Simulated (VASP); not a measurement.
# Sn3Te (Fm-3m) in VASP: a series of runs

Sn3Te is run at these levels: LDA; tasks: single point.

All numbers are computed with VASP 6.6.1; they aren't measurements. Logs are shortened: lines on timing, memory, paths and dates and some standing lists are left out, and cuts for length are marked.

## (1) The cell of the first run

Symmetry: Fm-3m, No. 225, cubic system. Conventional cell: a = 7.490 Å, b = 7.490 Å, c = 7.490 Å, α = 90.00°, β = 90.00°, γ = 90.00°. Within 4.3 Å of Te (site symmetry m-3m) lie 14 Sn at 3.24 to 3.74 Å. Sn (site symmetry m-3m) has 8 Sn at 3.24 Å and 6 Te at 3.74 Å within 4.3 Å. Sn (site symmetry -43m) has 4 Te at 3.24 Å and 10 Sn at 3.24 to 3.74 Å within 4.3 Å.

## (2) Single point, LDA

INCAR reads:

```
PREC = Accurate ; ENCUT = 500
EDIFF = 1E-6 ; ISMEAR = -1
SIGMA = 0.1 ; LREAL = F
LASPH = T ; NELM = 120
ALGO = Normal ; ISIF = 2
LWAVE = F ; LCHARG = F
NBANDS = 32 ; GGA_COMPAT = F
```

KPOINTS reads:

```
Automatic mesh
0
Gamma
  6 6 6
```

POSCAR reads:

```
Sn3Te
1.0
    0.0000000000      3.7448159120      3.7448159120
    3.7448159120      0.0000000000      3.7448159120
    3.7448159120      3.7448159120      0.0000000000
Te Sn
1 3
Direct
    0.0000000000      0.0000000000      0.0000000000
    0.5000000000      0.5000000000      0.5000000000
    0.2500000000      0.2500000000      0.2500000000
    0.7500000000      0.7500000000      0.7500000000
```

Potentials or basis: VASP PAW LDA potentials, release 64 (Te, Sn_d).

The run is started by

```
$ cat potpaw_LDA.64/Te/POTCAR potpaw_LDA.64/Sn_d/POTCAR > POTCAR
$ mpirun -np 1 vasp_std > vasp.out
```

OUTCAR:

```text
PREC = Accurate
   ENCUT = 500
   EDIFF = 1E-6
   ISMEAR = -1
   LREAL = F
   LASPH = T
   NELM = 120
   ISIF = 2

 ion  position               nearest neighbor table
   1  0.000  0.000  0.000-   4 3.24   4 3.24   4 3.24   3 3.24   4 3.24   3 3.24   3 3.24   3 3.24

   2  0.500  0.500  0.500-   3 3.24   3 3.24   3 3.24   3 3.24   4 3.24   4 3.24   4 3.24   4 3.24

   3  0.250  0.250  0.250-   1 3.24   1 3.24   1 3.24   1 3.24   2 3.24   2 3.24   2 3.24   2 3.24
                             4 3.74   4 3.74   4 3.74   4 3.74   4 3.74   4 3.74
   4  0.750  0.750  0.750-   2 3.24   2 3.24   2 3.24   1 3.24   2 3.24   1 3.24   1 3.24   1 3.24
                             3 3.74   3 3.74   3 3.74   3 3.74   3 3.74   3 3.74

  LATTYP: Found a face centered cubic cell.
 ALAT       =     7.4896318240

  Lattice vectors:

 A1 = (   0.0000000000,   3.7448159120,   3.7448159120)
 A2 = (   3.7448159120,   0.0000000000,   3.7448159120)
 A3 = (   3.7448159120,   3.7448159120,   0.0000000000)

Analysis of symmetry for initial positions (statically):
=====================================================================
 Subroutine PRICEL returns:
 Original cell was already a primitive cell.

 Routine SETGRP: Setting up the symmetry group for a
 face centered cubic supercell.

 Subroutine GETGRP returns: Found 48 space group operations
 (whereof 48 operations were pure point group operations)
 out of a pool of 48 trial point group operations.

The static configuration has the point symmetry O_h .

Analysis of symmetry for dynamics (positions and initial velocities):
=====================================================================
 Subroutine PRICEL returns:
 Original cell was already a primitive cell.

 Routine SETGRP: Setting up the symmetry group for a
 face centered cubic supercell.

 Subroutine GETGRP returns: Found 48 space group operations
 (whereof 48 operations were pure point group operations)
 out of a pool of 48 trial point group operations.

The dynamic configuration has the point symmetry O_h .

 Subroutine INISYM returns: Found 48 space group operations
 (whereof 48 operations are pure point group operations),
 and found     1 'primitive' translations

----------------------------------------------------------------------------------------

                                     Primitive cell

  volume of cell :     105.0319

  direct lattice vectors                    reciprocal lattice vectors
     0.000000000  3.744815912  3.744815912    -0.133517912  0.133517912  0.133517912
     3.744815912  0.000000000  3.744815912     0.133517912 -0.133517912  0.133517912
     3.744815912  3.744815912  0.000000000     0.133517912  0.133517912 -0.133517912

  length of vectors
     5.295969451  5.295969451  5.295969451     0.231259807  0.231259807  0.231259807

  position of ions in fractional coordinates (direct lattice)
     0.000000000  0.000000000  0.000000000
     0.500000000  0.500000000  0.500000000
     0.250000000  0.250000000  0.250000000
     0.750000000  0.750000000  0.750000000

  ion indices of the primitive-cell ions
   primitive index   ion index
                 1           1
                 2           2
                 3           3
                 4           4

----------------------------------------------------------------------------------------

 KPOINTS: Automatic mesh

Automatic generation of k-mesh.
 Grid dimensions read from file:
 generate k-points for:    6    6    6

 Generating k-lattice:

  Cartesian coordinates                     Fractional coordinates (reciprocal lattice)
    -0.022252985  0.022252985  0.022252985     0.166666667  0.000000000  0.000000000
     0.022252985 -0.022252985  0.022252985     0.000000000  0.166666667  0.000000000
     0.022252985  0.022252985 -0.022252985     0.000000000  0.000000000  0.166666667

  Length of vectors
     0.038543301  0.038543301  0.038543301

  Shift w.r.t. Gamma in fractional coordinates (k-lattice)
     0.000000000  0.000000000  0.000000000

 Subroutine IBZKPT returns following result:
 ===========================================

 Found     16 irreducible k-points:

 Following reciprocal coordinates:
            Coordinates               Weight
  0.000000  0.000000  0.000000      1.000000
  0.166667  0.000000  0.000000      8.000000
  0.333333  0.000000  0.000000      8.000000
  0.500000  0.000000  0.000000      4.000000
  0.166667  0.166667  0.000000      6.000000
  0.333333  0.166667  0.000000     24.000000
[... 8 lines left out ...]
 -0.333333  0.333333  0.166667     24.000000
 -0.333333  0.500000  0.166667     12.000000
   k-points           NKPTS =     16   k-points in BZ     NKDIM =     16   number of bands    NBANDS=     32
   number of dos      NEDOS =    301   number of ions     NIONS =      4
   total plane-waves  NPLWV =  64000
   dimension x,y,z NGX =    40 NGY =   40 NGZ =   40
   dimension x,y,z NGXF=    80 NGYF=   80 NGZF=   80
   ions per type =               1   3
   NGX,Y,Z   is equivalent  to a cutoff of  12.56, 12.56, 12.56 a.u.
   NGXF,Y,Z  is equivalent  to a cutoff of  25.11, 25.11, 25.11 a.u.
 SYSTEM =  unknown system
   PREC   = accura    normal or accurate (medium, high low for compatibility)
   ISTART =      0    job   : 0-new  1-cont  2-samecut
   ICHARG =      2    charge: 1-file 2-atom 10-const
   ISPIN  =      1    spin polarized calculation?
   LNONCOLLINEAR =      F non collinear calculations
   LSORBIT =      F    spin-orbit coupling
   LASPH  =      T    aspherical Exc in radial PAW
   ENCUT  =  500.0 eV  36.75 Ry    6.06 a.u.   9.66  9.66  9.66*2*pi/ulx,y,z
   NELM   =    120;   NELMIN=  2; NELMDL= -5     # of ELM steps
   EDIFF  = 0.1E-05   stopping-criterion for ELM
   LREAL  =      F    real-space projection
   EDIFFG = 0.1E-04   stopping-criterion for IOM
   NSW    =      0    number of steps for IOM
   IBRION =     -1    ionic relax: 0-MD 1-quasi-New 2-CG
   NFREE  =      0    steps in history (QN), initial steepest desc. (CG)
   ISIF   =      2    stress and relaxation
   ISYM   =      2    0-nonsym 1-usesym 2-fastsym
   POTIM  = 0.5000    time-step for ionic-motion
   TEBEG  =    0.0;   TEEND  =   0.0 temperature during run
   PSTRESS=    0.0 pullay stress
   NELECT =      48.0000    total number of electrons
   NUPDOWN=      -1.0000    fix difference up-down
   EMIN   =  10.00;   EMAX   =-10.00  energy-range for DOS
   EFERMI =   0.00;   METHOD = LEGACY
   ISMEAR =    -1;   SIGMA  =   0.10  broadening in eV -4-tet -1-fermi 0-gaus
   EFERMI_NEDOS =   21; number of points for ismear=-14 and -15
   IALGO  =     38    algorithm
   IMIX   =      4    mixing-type and parameters
     AMIX     =   0.40;   BMIX     =  1.00
     AMIX_MAG =   1.60;   BMIX_MAG =  1.00
  volume/ion in A,a.u.               =      26.26       177.20
  Fermi-wavevector in a.u.,A,eV,Ry     =   1.260999  2.382943 21.634878  1.590119
  Thomas-Fermi vector in A             =   2.394480
   LORBIT       =      0    0 simple, 1 ext, 2 COOP (PROOUT), +10 PAW based schemes
   GGA     = CA    functional components
   LHFCALC =     F    Hartree Fock is set to
   AEXX    =    0.0000 exact exchange contribution
   IVDW    =     0    specifies the selected vdW correction
   LEPSILON=     F    determine dielectric tensor
   LRPA    =     F    only Hartree local field effects (RPA)
 non-spin polarized calculation
  energy-cutoff  :      500.00
  volume of cell :      105.03
 maximum number of plane-waves:      2698
 NGX is ok and might be reduce to    40

 number of electron      48.0000023 magnetization

 Free energy of the ion-electron system (eV)
  ---------------------------------------------------
  ext. energy  EPLUGINS =         0.00000000
  ---------------------------------------------------
  free energy    TOTEN  =       -17.08914224 eV

  energy without entropy =      -16.97635052  energy(sigma->0) =      -17.03274638

 E-fermi :   8.4839     XC(G=0): -10.7169

 val. band max:        8.4711142486   @ k =  -0.3333   0.3333   0.1667
 cond. band min:       8.4972362371   @ k =   0.5000   0.3333   0.1667
 fundamental gap:      0.0261219885
 Fermi energy:         8.4839044430

 k-point     1 :       0.0000    0.0000    0.0000
  band No.  band energies     occupation
      1     -13.1106      2.00000
      2     -13.1106      2.00000
      3     -13.0834      2.00000
      4     -13.0834      2.00000
      5     -13.0834      2.00000
      6     -13.0729      2.00000
[... 24 lines left out ...]
     31      15.3708      0.00000
     32      15.3708      0.00000

 k-point     2 :       0.1667    0.0000    0.0000
  band No.  band energies     occupation
      1     -13.1031      2.00000
      2     -13.1031      2.00000
      3     -13.0954      2.00000
      4     -13.0889      2.00000
      5     -13.0889      2.00000
      6     -13.0689      2.00000
[... 24 lines left out ...]
     31      13.7098      0.00000
     32      14.8329      0.00000

 k-point     3 :       0.3333    0.0000    0.0000
  band No.  band energies     occupation
      1     -13.0969      2.00000
      2     -13.0969      2.00000
      3     -13.0946      2.00000
      4     -13.0828      2.00000
      5     -13.0828      2.00000
      6     -13.0642      2.00000
[... 24 lines left out ...]
     31      13.1060      0.00000
     32      14.7946      0.00000

 k-point     4 :       0.5000    0.0000    0.0000
  band No.  band energies     occupation
      1     -13.1001      2.00000
      2     -13.1001      2.00000
      3     -13.0830      2.00000
      4     -13.0665      2.00000
      5     -13.0625      2.00000
      6     -13.0625      2.00000
[... 374 lines left out ...]
     31      13.4145      0.00000
     32      14.6361      0.00000

 k-point    15 :      -0.3333    0.3333    0.1667
  band No.  band energies     occupation
      1     -13.0983      2.00000
      2     -13.0969      2.00000
      3     -13.0873      2.00000
      4     -13.0798      2.00000
      5     -13.0759      2.00000
      6     -13.0723      2.00000
[... 24 lines left out ...]
     31      13.5654      0.00000
     32      16.2268      0.00000

 k-point    16 :      -0.3333    0.5000    0.1667
  band No.  band energies     occupation
      1     -13.0986      2.00000
      2     -13.0982      2.00000
      3     -13.0908      2.00000
      4     -13.0847      2.00000
      5     -13.0818      2.00000
      6     -13.0720      2.00000
[... 24 lines left out ...]
     31      12.9597      0.00000
     32      15.3968      0.00000

------------------------ aborting loop because EDIFF is reached ----------------------------------------

  FORCE on cell =-STRESS in cart. coord.  units (eV):
  Direction    XX          YY          ZZ          XY          YZ          ZX
  --------------------------------------------------------------------------------------
  -------------------------------------------------------------------------------------
  Total       -0.3971238     -0.3971238     -0.3971238      0.0000000     -0.0000000      0.0000000
  in kB       -6.0578026     -6.0578026     -6.0578026      0.0000000     -0.0000000      0.0000000
  external PRESSURE =      -6.0578026 kB  Pullay stress =       0.0000000 kB

 VOLUME and BASIS-vectors are now :
 -----------------------------------------------------------------------------
  energy-cutoff  :      500.00
  volume of cell :      105.03
      direct lattice vectors                 reciprocal lattice vectors
     0.000000000  3.744815912  3.744815912    -0.133517912  0.133517912  0.133517912
     3.744815912  0.000000000  3.744815912     0.133517912 -0.133517912  0.133517912
     3.744815912  3.744815912  0.000000000     0.133517912  0.133517912 -0.133517912

 POSITION                                       TOTAL-FORCE (eV/Angst)
 -----------------------------------------------------------------------------------
      0.00000      0.00000      0.00000        -0.000000     -0.000000     -0.000000
      3.74482      3.74482      3.74482        -0.000000     -0.000000     -0.000000
      1.87241      1.87241      1.87241         0.000000      0.000000      0.000000
      5.61722      5.61722      5.61722        -0.000000     -0.000000     -0.000000
 -----------------------------------------------------------------------------------
    total drift:                               -0.000000     -0.000000      0.000000

  FREE ENERGIE OF THE ION-ELECTRON SYSTEM (eV)
  ---------------------------------------------------
  free  energy   TOTEN  =       -17.0891422379 eV

  energy  without entropy=      -16.9763505205  energy(sigma->0) =      -17.03274638
```

It took 43 s on 1 thread of Intel Xeon (Emerald Rapids), shared host; peak memory 0.22 GiB.

Results:

```yaml
Free_energy: -17.0891 eV
Pressure: -0.6 GPa
Band_gap_on_the_k_mesh: zero (bands 24 and 25 overlap by 2.71 eV)
```

Caveat: spin-orbit coupling is left out, which moves the levels of the heavy elements.

## (3) Single point, LDA

This run uses another cell than the first one, of 26.00 Å³/atom.

INCAR reads:

```
PREC = Accurate ; ENCUT = 500
EDIFF = 1E-6 ; ISMEAR = -1
SIGMA = 0.1 ; LREAL = False
LASPH = True ; NELM = 120
ALGO = Normal ; ISIF = 2
LWAVE = False ; LCHARG = False
NBANDS = 32 ; GGA_COMPAT = False
```

KPOINTS reads:

```
regular mesh
0
Gamma
  6 6 6
```

POSCAR reads:

```
Sn3Te
1.0
    0.0000000000      3.7324157686      3.7324157686
    3.7324157686      0.0000000000      3.7324157686
    3.7324157686      3.7324157686      0.0000000000
Te Sn
1 3
Direct
    0.0000000000      0.0000000000      0.0000000000
    0.5000000000      0.5000000000      0.5000000000
    0.2500000000      0.2500000000      0.2500000000
    0.7500000000      0.7500000000      0.7500000000
```

Potentials or basis: VASP PAW LDA potentials, release 64 (Te, Sn_d).

The run is started by

```
$ cat potpaw_LDA.64/Te/POTCAR potpaw_LDA.64/Sn_d/POTCAR > POTCAR
$ mpirun -np 1 vasp_std > vasp.out
```

Run time: 40 s. Hardware: 1 thread of Intel Xeon (Emerald Rapids), shared host; peak memory 0.21 GiB.

The run converged. Its results:

- Free energy: -17.0909 eV
- Pressure: -0.1 GPa
- Band gap on the k mesh: zero (bands 24 and 25 overlap by 2.75 eV)

Levels at points of the mesh, in eV from the Fermi level:
| k point | band 20 | band 21 | band 22 | band 23 | band 24 | band 25 | band 26 | band 27 | band 28 | band 29 |
| --- | --- | --- | --- | --- | --- | --- | --- | --- | --- | --- |
| (0.00, 0.00, 0.00) | -3.20 | -3.20 | -3.10 | -1.79 | -1.79 | -1.79 | -0.89 | -0.89 | -0.89 | 3.49 |
| (0.50, 0.00, 0.00) | -3.81 | -3.81 | -2.56 | -2.56 | -0.73 | 0.29 | 2.15 | 2.15 | 2.94 | 2.94 |
| (0.50, 0.50, 0.00) | -5.36 | -5.36 | 0.10 | 0.78 | 0.78 | 1.21 | 2.23 | 2.23 | 2.93 | 3.56 |

Caveat: spin-orbit coupling is left out, which moves the levels of the heavy elements.

The gap in the log of VASP goes by the Fermi energy; the results here count the filled bands.